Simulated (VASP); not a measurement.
A run of VASP 6.6.1 is set up as follows.

The input INCAR:

```
PREC = Accurate
ENCUT = 520
EDIFF = 1E-6
ISMEAR = 0
SIGMA = 0.2
LREAL = F
LASPH = T
NELM = 100
ALGO = Fast
ISIF = 2
LWAVE = F
LCHARG = T
GGA = PE
LELF = T
LVHAR = T
NBANDS = 40
```

Contents of KPOINTS:

```
Automatic mesh
0
Gamma
  6 6 2
```

The input POSCAR:

```
CsAg2
1.0
    4.8464513746      0.0005819261      0.0040193039
   -2.4227683108      4.2052487827     -0.0018902638
    0.0092006680      0.0001626261     10.9018480158
Cs Ag
2 4
Direct
    0.9992168884     -0.0014620363      0.2500998150
    1.0015974492      0.0018943182      0.7500261251
    0.3335301985      0.6677725211     -0.0000373465
    0.3331040497      0.6661043624      0.4999269021
    0.6660976112      0.3320663097      0.4999783751
    0.6664538030      0.3336245248      1.0000061291
```

Potentials or basis: VASP PAW PBE potentials, release 64 (Cs_sv, Ag).

Launch:

```sh
$ cat potpaw_PBE.64/Cs_sv/POTCAR potpaw_PBE.64/Ag/POTCAR > POTCAR
$ mpirun -np 1 vasp_std > vasp.out
```

Q: Estimate the pressure.

A: 0.0 GPa.

Q: Predict the band gap on the k mesh.

A: Zero (bands 31 and 32 overlap by 2.07 eV).

Q: Estimate the largest force.

A: 0.007 eV/Å.

Forces on the atoms (eV/Å):
```
Cs   0.000  0.004 -0.002
Cs  -0.003 -0.006 -0.001
Ag   0.000 -0.004  0.001
Ag   0.000 -0.001  0.001
Ag   0.001  0.004  0.000
Ag   0.002  0.003  0.000
```

Caveat: spin-orbit coupling is left out, which moves the levels of the heavy elements.

Run time: a run of the PBE single point behind this (6 atoms in its input) needed 2.6 min (wall time) on one MPI rank of Intel Xeon 6975P-C (Granite Rapids). The host was shared with other jobs, which can slow a run.
